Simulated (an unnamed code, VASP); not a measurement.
Two plane-wave programs on NbSi

Contents of INCAR:

```
SYSTEM = NbSi
PREC = Accurate
ENCUT = 520
EDIFF = 1E-6
ISMEAR = -1
SIGMA = 0.05
LREAL = .False.
LASPH = .True.
NELM = 100
ALGO = Normal
ISIF = 2
LWAVE = .False.
LCHARG = .True.
GGA = PE
LELF = .True.
LVHAR = .True.
NBANDS = 16
```

File KPOINTS:

```
regular mesh
0
Gamma
  8 8 8
  0 0 0
```

Contents of POSCAR:

```
NbSi
1.0
    3.1564400000      0.0000000000      0.0000000000
    0.0000000000      3.1564400000      0.0000000000
    0.0000000000      0.0000000000      3.1564400000
Nb Si
1 1
Direct
   -0.0081220000     -0.0041090000     -0.0158380000
    0.4928710000      0.5132360000      0.4871190000
```

File input.yaml:

```yaml
crystal:
  lattice:
    - [3.15644, 0.0, 0.0]
    - [0.0, 3.15644, 0.0]
    - [0.0, 0.0, 3.15644]
  atoms:
    - { symbol: Nb, position: [-0.008122, -0.004109, -0.015838] }
    - { symbol: Si, position: [0.492871, 0.513236, 0.487119] }
hamiltonian:
  xc: pbe
  pseudopotentials: { kind: paw }
kpoints:
  mp_grid: { grid: [8, 8, 8] }
scf:
  occupations: { method: fermi_dirac, width: 0.05 }
output:
  forces: true
  stress: true
  eigenvalues: true
```

Change from the starting cell: atoms moved at random, drawn with an rms of 0.05 Å.

Alike in both runs: task single point; functional PBE; k mesh 8 × 8 × 8; occupations fermi-dirac, width 0.05 eV; no spin polarisation.

|  | VASP | unnamed code |
| --- | --- | --- |
| version | VASP 6.6.1 | unnamed code |
| potentials or method | VASP PAW PBE potentials, release 64 (Nb_sv, Si) | unnamed-code PAW |
| plane-wave cutoff (eV) | 520 | 420 |
| valence electrons in the cell | 17 | 17 |

|  | VASP | unnamed code | unnamed code less VASP |
| --- | --- | --- | --- |
| gap on the k mesh at the Fermi level (eV) | none | none | - |
| pressure (GPa) | -0.1 | 0.1 | +0.22 |
| traceless stress, the component that is largest in VASP (GPa) | -0.41 | -0.41 | +0.001 |
| rms of the force components (eV/Å) | 0.170 | 0.171 | +0.0005 |

Atom by atom the forces differ by 0.000 eV/Å (rms over components). A gap of «none» marks a metal or a gap that the smearing closes.

How long it took:

- unnamed code: 5.2 s of wall time on 1 thread of an Intel Xeon at 2.3 GHz, started by `dft run input.yaml --threads 1 --pin off --max-ram 3584MiB --backend cpu --events-out ev --progress --plain --runs-dir out`.

Each run was timed once on a shared host, so it is rough. A time includes anything else that the run computed. The unnamed code was a development build.
